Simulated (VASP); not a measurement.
# Pt (Fm-3m) in VASP: single point with PBEsol

Aim: the single point of Pt with PBEsol.

Everything below comes from runs of VASP 6.6.1. Logs are shortened: lines on timing, memory, paths and dates and some standing lists are left out, and cuts for length are marked.

### 1 The cell of the first run

The structure is cubic, space group Fm-3m (No. 225). Conventional cell: a = 3.918 Å, b = 3.918 Å, c = 3.918 Å, α = 90.00°, β = 90.00°, γ = 90.00°. Within 3.7 Å of Pt (site symmetry m-3m) lie 12 Pt at 2.77 Å.

### 2 Single point, PBEsol

Input file INCAR:

```
SYSTEM = Pt
  ALGO = Normal
  EDIFF = 1E-6
  ENCUT = 500
  GGA = PS
  GGA_COMPAT = .FALSE.
  ISIF = 2
  ISMEAR = 0
  LASPH = .TRUE.
  LCHARG = .FALSE.
  LREAL = .FALSE.
  LWAVE = .FALSE.
  NBANDS = 11
  NELM = 120
  PREC = Accurate
  SIGMA = 0.1
```

Input file KPOINTS:

```
k-points
0
G
  18 18 18
  0 0 0
```

Input file POSCAR:

```
Pt
1.0
    0.0000000000      1.9589238156      1.9589238156
    1.9589238156      0.0000000000      1.9589238156
    1.9589238156      1.9589238156      0.0000000000
Pt
1
Direct
    0.0000000000      0.0000000000      0.0000000000
```

Potentials or basis: VASP PAW PBE potentials, release 64 (Pt).

On the command line:

```console
cat potpaw_PBE.64/Pt/POTCAR > POTCAR
mpirun -np 1 vasp_std > vasp.out
```

OUTCAR:

```text
SYSTEM = Pt
   EDIFF = 1E-6
   ENCUT = 500
   GGA = PS
   ISIF = 2
   ISMEAR = 0
   LASPH = .TRUE.
   LREAL = .FALSE.
   NELM = 120
   PREC = Accurate

 ion  position               nearest neighbor table
   1  0.000  0.000  0.000-

  LATTYP: Found a face centered cubic cell.
 ALAT       =     3.9178476312

  Lattice vectors:

 A1 = (   0.0000000000,   1.9589238156,   1.9589238156)
 A2 = (   1.9589238156,   0.0000000000,   1.9589238156)
 A3 = (   1.9589238156,   1.9589238156,   0.0000000000)

Analysis of symmetry for initial positions (statically):
=====================================================================
 Subroutine PRICEL returns:
 Original cell was already a primitive cell.

 Routine SETGRP: Setting up the symmetry group for a
 face centered cubic supercell.

 Subroutine GETGRP returns: Found 48 space group operations
 (whereof 48 operations were pure point group operations)
 out of a pool of 48 trial point group operations.

The static configuration has the point symmetry O_h .

Analysis of symmetry for dynamics (positions and initial velocities):
=====================================================================
 Subroutine PRICEL returns:
 Original cell was already a primitive cell.

 Routine SETGRP: Setting up the symmetry group for a
 face centered cubic supercell.

 Subroutine GETGRP returns: Found 48 space group operations
 (whereof 48 operations were pure point group operations)
 out of a pool of 48 trial point group operations.

The dynamic configuration has the point symmetry O_h .

 Subroutine INISYM returns: Found 48 space group operations
 (whereof 48 operations are pure point group operations),
 and found     1 'primitive' translations

----------------------------------------------------------------------------------------

                                     Primitive cell

  volume of cell :      15.0343

  direct lattice vectors                    reciprocal lattice vectors
     0.000000000  1.958923816  1.958923816    -0.255242188  0.255242188  0.255242188
     1.958923816  0.000000000  1.958923816     0.255242188 -0.255242188  0.255242188
     1.958923816  1.958923816  0.000000000     0.255242188  0.255242188 -0.255242188

  length of vectors
     2.770336628  2.770336628  2.770336628     0.442092437  0.442092437  0.442092437

  position of ions in fractional coordinates (direct lattice)
     0.000000000  0.000000000  0.000000000

  ion indices of the primitive-cell ions
   primitive index   ion index
                 1           1

----------------------------------------------------------------------------------------

 KPOINTS: k-points

Automatic generation of k-mesh.
 Grid dimensions read from file:
 generate k-points for:   18   18   18

 Generating k-lattice:

  Cartesian coordinates                     Fractional coordinates (reciprocal lattice)
    -0.014180122  0.014180122  0.014180122     0.055555556  0.000000000  0.000000000
     0.014180122 -0.014180122  0.014180122     0.000000000  0.055555556  0.000000000
     0.014180122  0.014180122 -0.014180122     0.000000000  0.000000000  0.055555556

  Length of vectors
     0.024560691  0.024560691  0.024560691

  Shift w.r.t. Gamma in fractional coordinates (k-lattice)
     0.000000000  0.000000000  0.000000000

 Subroutine IBZKPT returns following result:
 ===========================================

 Found    195 irreducible k-points:

 Following reciprocal coordinates:
            Coordinates               Weight
  0.000000  0.000000  0.000000      1.000000
  0.055556  0.000000  0.000000      8.000000
  0.111111  0.000000  0.000000      8.000000
  0.166667  0.000000  0.000000      8.000000
  0.222222  0.000000  0.000000      8.000000
  0.277778  0.000000  0.000000      8.000000
[... 16 lines left out ...]
 -0.277778  0.055556  0.000000     24.000000
 -0.222222  0.055556  0.000000     24.000000
 [... further k-points ...]
   k-points           NKPTS =    195   k-points in BZ     NKDIM =    195   number of bands    NBANDS=     11
   number of dos      NEDOS =    301   number of ions     NIONS =      1
   total plane-waves  NPLWV =   8000
   dimension x,y,z NGX =    20 NGY =   20 NGZ =   20
   dimension x,y,z NGXF=    40 NGYF=   40 NGZF=   40
   ions per type =               1
   NGX,Y,Z   is equivalent  to a cutoff of  12.00, 12.00, 12.00 a.u.
   NGXF,Y,Z  is equivalent  to a cutoff of  24.00, 24.00, 24.00 a.u.
 SYSTEM =  Pt
   PREC   = accura    normal or accurate (medium, high low for compatibility)
   ISTART =      0    job   : 0-new  1-cont  2-samecut
   ICHARG =      2    charge: 1-file 2-atom 10-const
   ISPIN  =      1    spin polarized calculation?
   LNONCOLLINEAR =      F non collinear calculations
   LSORBIT =      F    spin-orbit coupling
   LASPH  =      T    aspherical Exc in radial PAW
   ENCUT  =  500.0 eV  36.75 Ry    6.06 a.u.   5.05  5.05  5.05*2*pi/ulx,y,z
   NELM   =    120;   NELMIN=  2; NELMDL= -5     # of ELM steps
   EDIFF  = 0.1E-05   stopping-criterion for ELM
   LREAL  =      F    real-space projection
   EDIFFG = 0.1E-04   stopping-criterion for IOM
   NSW    =      0    number of steps for IOM
   IBRION =     -1    ionic relax: 0-MD 1-quasi-New 2-CG
   NFREE  =      0    steps in history (QN), initial steepest desc. (CG)
   ISIF   =      2    stress and relaxation
   ISYM   =      2    0-nonsym 1-usesym 2-fastsym
   POTIM  = 0.5000    time-step for ionic-motion
   TEBEG  =    0.0;   TEEND  =   0.0 temperature during run
   PSTRESS=    0.0 pullay stress
   NELECT =      10.0000    total number of electrons
   NUPDOWN=      -1.0000    fix difference up-down
   EMIN   =  10.00;   EMAX   =-10.00  energy-range for DOS
   EFERMI =   0.00;   METHOD = LEGACY
   ISMEAR =     0;   SIGMA  =   0.10  broadening in eV -4-tet -1-fermi 0-gaus
   EFERMI_NEDOS =   21; number of points for ismear=-14 and -15
   IALGO  =     38    algorithm
   IMIX   =      4    mixing-type and parameters
     AMIX     =   0.40;   BMIX     =  1.00
     AMIX_MAG =   1.60;   BMIX_MAG =  1.00
  volume/ion in A,a.u.               =      15.03       101.46
  Fermi-wavevector in a.u.,A,eV,Ry     =   1.429050  2.700512 27.785581  2.042183
  Thomas-Fermi vector in A             =   2.549045
   LORBIT       =      0    0 simple, 1 ext, 2 COOP (PROOUT), +10 PAW based schemes
   GGA     = PS    functional components
   LHFCALC =     F    Hartree Fock is set to
   AEXX    =    0.0000 exact exchange contribution
   IVDW    =     0    specifies the selected vdW correction
   LEPSILON=     F    determine dielectric tensor
   LRPA    =     F    only Hartree local field effects (RPA)
 non-spin polarized calculation
 Gauss-broadening in eV      SIGMA  =   0.10
  energy-cutoff  :      500.00
  volume of cell :       15.03
 maximum number of plane-waves:       392
   NGX = 11   NGY = 11   NGZ = 11

 number of electron      10.0000001 magnetization

 Free energy of the ion-electron system (eV)
  ---------------------------------------------------
  ext. energy  EPLUGINS =         0.00000000
  ---------------------------------------------------
  free energy    TOTEN  =        -6.96545515 eV

  energy without entropy =       -6.95481605  energy(sigma->0) =       -6.96013560

 E-fermi :  11.1579     XC(G=0): -13.6469

 val. band max:       11.1573998370   @ k =  -0.3333   0.3889   0.1111
 cond. band min:      11.1690109954   @ k =   0.3889   0.2222   0.0000
 fundamental gap:      0.0116111583
 Fermi energy:        11.1579009858

 k-point     1 :       0.0000    0.0000    0.0000
  band No.  band energies     occupation
      1       0.8250      2.00000
      2       7.3303      2.00000
      3       7.3303      2.00000
      4       7.3303      2.00000
      5       9.5196      2.00000
      6       9.5196      2.00000
      7      25.7721      0.00000
      8      30.7467      0.00000
      9      30.7467      0.00000
     10      30.7467      0.00000
     11      36.0570      0.00000

 k-point     2 :       0.0556    0.0000    0.0000
  band No.  band energies     occupation
      1       0.9500      2.00000
      2       7.2734      2.00000
      3       7.3805      2.00000
      4       7.3805      2.00000
      5       9.4909      2.00000
      6       9.4909      2.00000
      7      25.9685      0.00000
      8      30.0724      0.00000
      9      30.9395      0.00000
     10      30.9395      0.00000
     11      36.8036      0.00000

 k-point     3 :       0.1111    0.0000    0.0000
  band No.  band energies     occupation
      1       1.3136      2.00000
      2       7.1271      2.00000
      3       7.5121      2.00000
      4       7.5121      2.00000
      5       9.4293      2.00000
      6       9.4293      2.00000
      7      26.5035      0.00000
      8      28.6632      0.00000
      9      31.4998      0.00000
     10      31.4998      0.00000
     11      37.6449      0.00000

 k-point     4 :       0.1667    0.0000    0.0000
  band No.  band energies     occupation
      1       1.8766      2.00000
      2       6.9627      2.00000
      3       7.6608      2.00000
      4       7.6608      2.00000
      5       9.4117      2.00000
      6       9.4117      2.00000
      7      27.0368      0.00000
      8      27.2049      0.00000
      9      32.3704      0.00000
     10      32.3704      0.00000
     11      36.0903      0.00000
[... 239 lines left out ...]
 k-point    22 :      -0.3333    0.0556    0.0000
  band No.  band energies     occupation
      1       3.7498      2.00000
      2       7.4325      2.00000
      3       7.5474      2.00000
      4       7.9378      2.00000
      5      10.2074      2.00000
      6      10.9544      1.99600
      7      20.8053      0.00000
      8      26.4470      0.00000
      9      30.7840      0.00000
     10      32.7599      0.00000
     11      35.9543      0.00000

 k-point    23 :      -0.2778    0.0556    0.0000
  band No.  band energies     occupation
      1       3.4466      2.00000
      2       7.1447      2.00000
      3       7.6165      2.00000
      4       7.6935      2.00000
      5       9.7093      2.00000
      6      10.4478      2.00000
      7      22.8765      0.00000
      8      27.1727      0.00000
      9      31.7120      0.00000
     10      34.3416      0.00000
     11      34.5779      0.00000

 k-point    24 :      -0.2222    0.0556    0.0000
  band No.  band energies     occupation
      1       2.8807      2.00000
      2       6.8262      2.00000
      3       7.7271      2.00000
      4       7.7961      2.00000
      5       9.3179      2.00000
      6      10.0052      2.00000
      7      24.8151      0.00000
      8      27.6929      0.00000
      9      32.2161      0.00000
     10      33.6262      0.00000
     11      34.8843      0.00000

 [... further k-points ...]

------------------------ aborting loop because EDIFF is reached ----------------------------------------

  FORCE on cell =-STRESS in cart. coord.  units (eV):
  Direction    XX          YY          ZZ          XY          YZ          ZX
  --------------------------------------------------------------------------------------
  -------------------------------------------------------------------------------------
  Total       -0.0344792     -0.0344792     -0.0344792      0.0000000     -0.0000000     -0.0000000
  in kB       -3.6743933     -3.6743933     -3.6743933      0.0000000     -0.0000000     -0.0000000
  external PRESSURE =      -3.6743933 kB  Pullay stress =       0.0000000 kB

 VOLUME and BASIS-vectors are now :
 -----------------------------------------------------------------------------
  energy-cutoff  :      500.00
  volume of cell :       15.03
      direct lattice vectors                 reciprocal lattice vectors
     0.000000000  1.958923816  1.958923816    -0.255242188  0.255242188  0.255242188
     1.958923816  0.000000000  1.958923816     0.255242188 -0.255242188  0.255242188
     1.958923816  1.958923816  0.000000000     0.255242188  0.255242188 -0.255242188

 POSITION                                       TOTAL-FORCE (eV/Angst)
 -----------------------------------------------------------------------------------
      0.00000      0.00000      0.00000        -0.000000     -0.000000      0.000000
 -----------------------------------------------------------------------------------
    total drift:                                0.000000     -0.000000     -0.000000

  FREE ENERGIE OF THE ION-ELECTRON SYSTEM (eV)
  ---------------------------------------------------
  free  energy   TOTEN  =        -6.9654551513 eV

  energy  without entropy=       -6.9548160492  energy(sigma->0) =       -6.96013560
```

It took 22 s on 1 thread of Intel Xeon 8481C, shared host; peak memory 0.15 GiB.

Results:

| Property | Result |
| --- | --- |
| Free energy | -6.9655 eV |
| Pressure | -0.4 GPa |
| Band gap on the k mesh | zero (bands 5 and 6 overlap by 2.24 eV) |

Levels at points of the mesh, in eV from the Fermi level:
```csv
k point,band 2,band 3,band 4,band 5,band 6,band 7,band 8,band 9
"(0.00, 0.00, 0.00)",-3.83,-3.83,-3.83,-1.64,-1.64,14.61,19.59,19.59
"(0.50, 0.00, 0.00)",-3.89,-3.89,-0.56,0.04,0.04,5.82,14.17,18.96
"(0.50, 0.50, 0.00)",-6.68,0.02,0.49,0.49,1.70,8.86,11.34,11.34
```

Caveat: the PAW data sets were made with another functional, which shifts forces and pressure a little; spin-orbit coupling is left out, which moves the levels of the heavy elements.
